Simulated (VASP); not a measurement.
Mg2S: relaxation of cell and atoms with PBE

The system is Mg2S.

```
CELL_PARAMETERS angstrom
-1.82724 3.10806 3.91465
1.82724 -3.10806 3.91465
1.82724 3.10806 -3.91465
ATOMIC_POSITIONS crystal
Mg 0.32902 0.55597 0.77306
Mg 0.78291 0.55597 0.22694
S 0.05647 0.05647 0.00000
```

| Item | Value |
| --- | --- |
| Program | VASP 6.6.1 |
| Task | relaxation of cell and atoms |
| Functional | PBE |
| Potentials or basis | VASP PAW PBE potentials, release 64 (Mg, S) |
| Cutoff | 600 eV |
| k mesh | 14 × 14 × 14 |
| Occupations | gaussian, width 0.1 eV |
| Spin | no spin polarisation |
| Dipole correction | no |
| Further INCAR settings | ALGO = Normal; EDIFF = 1e-06; IBRION = 2; EDIFFG = -0.01; NSW = 80; ISIF = 3 |

```json
{
  "Relaxed volume": "29.60 Å³/atom",
  "Relaxed cell": "a = 5.320 Å, b = 5.320 Å, c = 5.320 Å, α = 139.86°, β = 108.56°, γ = 85.25°",
  "Space group after relaxing (to 0.1 Å)": "Immm (No. 71)",
  "Energy gained by relaxing": "0.0 meV/atom",
  "Ionic steps": "2",
  "Pressure after relaxing": "0.0 GPa",
  "Band gap on the k mesh": "zero (bands 5 and 6 overlap by 0.13 eV)"
}
```

Final structure:
```xyz
3
Lattice="-1.8257 3.1060 3.9148 1.8257 -3.1060 3.9148 1.8257 3.1060 -3.9148" Properties=species:S:1:pos:R:3 pbc="T T T"
Mg    1.8257    1.6959    0.4382
Mg    0.0000    1.4101    4.3530
S     0.0000    0.0000    0.4421
```

Levels at points of the mesh, in eV from the Fermi level:
```
           k point  band 1  band 2  band 3  band 4  band 5  band 6  band 7  band 8  band 9
(0.00, 0.00, 0.00)  -13.49   -4.58   -3.06   -3.01   -2.78    1.61    2.90    3.42    4.75
(0.50, 0.00, 0.00)  -13.44   -5.39   -3.42   -2.80   -0.74   -0.08    2.59    3.59    4.46
(0.00, 0.50, 0.00)  -12.91   -5.84   -4.02   -2.83    0.05    0.30    1.52    2.62    4.78
(0.50, 0.50, 0.00)  -12.91   -5.77   -4.18   -2.77   -1.12    1.89    2.05    3.62    3.94
(0.50, 0.50, 0.50)  -13.41   -5.00   -4.08   -2.84   -2.27    2.04    2.79    3.18    6.29
```

Wall time 4.2 min on 1 thread of Intel(R) Xeon(R) 6975P-C (Granite Rapids), on a shared host, peak memory 0.73 GiB.

Caveat: semilocal functionals underestimate gaps, and a narrow one can read as zero.
